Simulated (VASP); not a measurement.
Input of a VASP 6.6.1 run:

The input POSCAR:

```
NbTe
1.0
    3.6529280573      0.0000000000      0.0000000000
   -1.8264640286      3.1635284958      0.0000000000
    0.0000000000      0.0000000000      3.6442831093
Te Nb
1 1
Direct
    0.6666666667      0.3333333333      0.0000000000
    0.0000000000      0.0000000000      0.5000000000
```

Contents of INCAR.step1:

```
PREC = Accurate ; ENCUT = 520
EDIFF = 1E-5 ; ISMEAR = -1
SIGMA = 0.05 ; LREAL = False
LASPH = True ; NELM = 60
ALGO = Normal ; ISIF = 2
LWAVE = True ; LCHARG = False
NBANDS = 16 ; GGA = PE
```

The input INCAR.step2:

```
PREC = Accurate ; ENCUT = 520
EDIFF = 1E-6 ; ISMEAR = -1
SIGMA = 0.05 ; LREAL = False
LASPH = True ; NELM = 60
ALGO = Normal ; ISIF = 2
LWAVE = False ; LCHARG = False
GGA = PE ; LHFCALC = True
AEXX = 0.25 ; PRECFOCK = Normal
NBANDS = 16 ; ISTART = 1
```

KPOINTS

```
Automatic mesh
0
Gamma
  4 4 4
```

Potentials or basis: VASP PAW PBE potentials, release 64 (Te, Nb_sv).

Launch:

```sh
$ cat potpaw_PBE.64/Te/POTCAR potpaw_PBE.64/Nb_sv/POTCAR > POTCAR
$ cp INCAR.step1 INCAR
$ mpirun -np 1 vasp_std > vasp.out
$ cp INCAR.step2 INCAR
$ mpirun -np 1 vasp_std > vasp.out
```

(1) Predict the band gap on the k mesh.

(2) Predict the pressure.

## Answers

(1) zero (an odd number of electrons rules out a gap without spin polarisation).

(2) -0.8 GPa.

Caveat: the k points lie up to 0.50 Å⁻¹ apart, too coarse for converged energies and pressures of a metal; the PAW data sets were made with another functional, which shifts forces and pressure a little; spin-orbit coupling is left out, which moves the levels of the heavy elements; an odd number of electrons without spin polarisation forces a metal; a magnetic or distorted state may lie lower.

Timing: the PBE0 single point behind this (2 atoms in its input) took 14 min of wall time on one MPI rank of AMD EPYC 7R13 (Zen 3). The host was shared, so the time is rough.
